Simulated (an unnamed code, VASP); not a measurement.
# One calculation of Zr27HO54F, two programs

```
Zr O F H
1.0
    10.79752    0.00000    0.00000
     5.39876    9.35093    0.00000
     0.00000    0.00000   22.84678
Zr O F H
27 54 1 1
Cartesian
  1.7996 1.0390 3.2347
  5.3988 1.0390 3.2347
  8.9979 1.0390 3.2347
  3.5992 4.1560 3.2347
  7.1983 4.1560 3.2347
  10.7975 4.1560 3.2347
  5.3988 7.2729 3.2347
  8.9979 7.2729 3.2347
  12.5971 7.2729 3.2347
  10.7873 2.0839 6.1101
  3.6071 2.0778 6.1072
  7.2316 2.1123 6.1689
  12.5874 5.1939 6.1365
  5.4069 5.1903 6.0998
  8.9848 5.1490 6.1686
  14.3927 8.3209 6.1364
  7.2026 8.3052 6.1072
  10.7666 8.3299 6.1323
  -0.0135 -0.0486 9.0365
  3.5772 0.0127 9.0120
  7.1823 -0.0464 9.0870
  1.8350 3.1523 9.0368
  5.3436 3.0823 9.0398
  9.1689 3.0182 9.1867
  3.6887 6.1820 8.9539
  7.2008 6.2994 9.0400
  10.8286 6.2701 9.0863
  1.8279 1.0229 9.8084
  5.4054 1.0304 9.8033
  9.0126 0.8494 9.7698
  3.5619 4.1533 9.8151
  6.5747 4.5163 10.2745
  10.9694 4.2376 9.7700
  5.3826 7.3066 9.8152
  9.0084 7.2718 9.8036
  12.4597 7.3523 9.9006
  10.7975 2.0780 3.9694
  3.5992 2.0780 3.9694
  7.1983 2.0780 3.9694
  12.5971 5.1950 3.9694
  5.3988 5.1950 3.9694
  8.9979 5.1950 3.9694
  14.3967 8.3119 3.9694
  7.1983 8.3119 3.9694
  10.7975 8.3119 3.9694
  -0.0189 0.0063 6.9023
  3.5645 0.0201 6.8771
  7.2204 0.1281 6.9602
  1.7848 3.1301 6.9024
  5.4017 3.0866 6.8603
  9.0444 3.0903 6.7821
  3.6513 6.2037 6.7812
  7.2263 6.2465 6.8605
  10.6977 6.1506 6.9598
  1.7948 1.0417 5.3801
  5.3927 1.0154 5.3882
  9.0038 1.0089 5.3666
  3.5881 4.1319 5.3803
  7.1903 4.1606 5.3851
  10.8266 4.1658 5.3665
  5.4142 7.2945 5.3804
  9.0152 7.2901 5.3882
  12.5528 7.2986 5.4597
  10.8016 2.0755 8.3512
  3.6179 2.0843 8.2933
  7.2550 2.3514 8.4566
  12.6769 5.3066 8.2579
  5.4111 5.1878 8.2504
  8.7908 5.0100 8.4571
  14.3402 8.1869 8.2579
  7.2021 8.2928 8.2933
  10.7870 8.3176 8.2424
  0.0000 0.0000 2.5000
  3.5992 0.0000 2.5000
  7.1983 0.0000 2.5000
  1.7996 3.1170 2.5000
  5.3988 3.1170 2.5000
  8.9979 3.1170 2.5000
  3.5992 6.2340 2.5000
  7.1983 6.2340 2.5000
  10.7975 6.2340 2.5000
  8.7188 3.2782 11.0972
  7.2066 4.1516 10.9326
```

Alike in both runs: task single point; functional PBE; dispersion D4; k mesh 1 × 1 × 1; occupations gaussian, width 0.03 eV; no spin polarisation.

```csv
,VASP,unnamed code
version,VASP 6.6.1,unnamed code
potentials or method,"VASP PAW PBE potentials, release 64 (Zr_sv, O, F, H)","scalar-relativistic, plane waves, PAW"
plane-wave cutoff (eV),520,420
valence electrons in the cell,656,656
```

The unnamed code gave:

* rms of the force components (eV/Å): 0.147

Problem. Estimate VASP's values.

Solution. rms of the force components (eV/Å): 0.146.

Atom by atom the forces differ by 0.015 eV/Å (rms over components).

The k mesh is coarse, so the values compare programs but aren't converged.

Cost of the runs:

|  | VASP | unnamed code |
| --- | --- | --- |
| wall time | not given | 3 s |
| run on | 4 cores (one MPI rank each) | 4 threads |
| processor | Intel Xeon Platinum 8488C (Sapphire Rapids) | AMD EPYC 7R13 (Zen 3) |
| GPUs | none | 1 NVIDIA H100 GPU |
| launch command | `mpirun -np 4 vasp_gam > vasp.out` | not recorded |

Each time is that of a single run on a shared host, so it is rough. A time includes anything else that the run computed. The unnamed code was a development build.
